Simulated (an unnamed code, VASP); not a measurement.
YSiO3 in VASP and in the unnamed code

```
CELL_PARAMETERS angstrom
6.42079 0.00000 0.00000
0.00000 5.15450 0.00000
-1.26758 0.00000 4.01341
ATOMIC_POSITIONS crystal
Y 0.77550 0.25000 0.62090
Y 0.22450 0.75000 0.37910
O 0.37600 0.25000 0.31100
O 0.62400 0.75000 0.68900
O 0.17900 0.01800 0.84500
O 0.82100 0.51800 0.15500
O 0.82100 0.98200 0.15500
O 0.17900 0.48200 0.84500
Si 0.21500 0.25000 0.99900
Si 0.78500 0.75000 0.00100
```

Alike in both runs: task single point; functional PBE; k mesh 3 × 4 × 5; occupations fermi-dirac, width 0.0706 eV; no spin polarisation.

|  | VASP | unnamed code |
| --- | --- | --- |
| version | VASP 6.6.1 | unnamed code |
| potentials or method | VASP PAW PBE potentials, release 64 (Y_sv, O, Si), cutoff 600 eV | PAW plane waves |
| valence electrons in the cell | 66 | 66 |

The unnamed code gave:

```
gap on the k mesh at the Fermi level (eV) : none
rms of the force components (eV/Å)        : 8.864
```

Question: Estimate VASP's values.

Answer: gap on the k mesh at the Fermi level (eV): none; rms of the force components (eV/Å): 8.686.

A gap of «none» marks a metal or a gap that the smearing closes.

Run times:

|  | VASP | unnamed code |
| --- | --- | --- |
| wall time | not given | 15 s |
| run on | 1 core | 1 thread |
| processor | Intel Xeon 8259CL | Arm Neoverse V1 |
| launch command | `mpirun -np 1 vasp_std > vasp.out` | `dft run input.yaml --threads 1 --pin off --max-ram 2560MiB --backend cpu --events-out ev --progress --plain --runs-dir out` |

Each time is that of a single run on a shared host, so it is rough. A time includes anything else that the run computed. The unnamed code was a development build. These times show the scale of the cost.
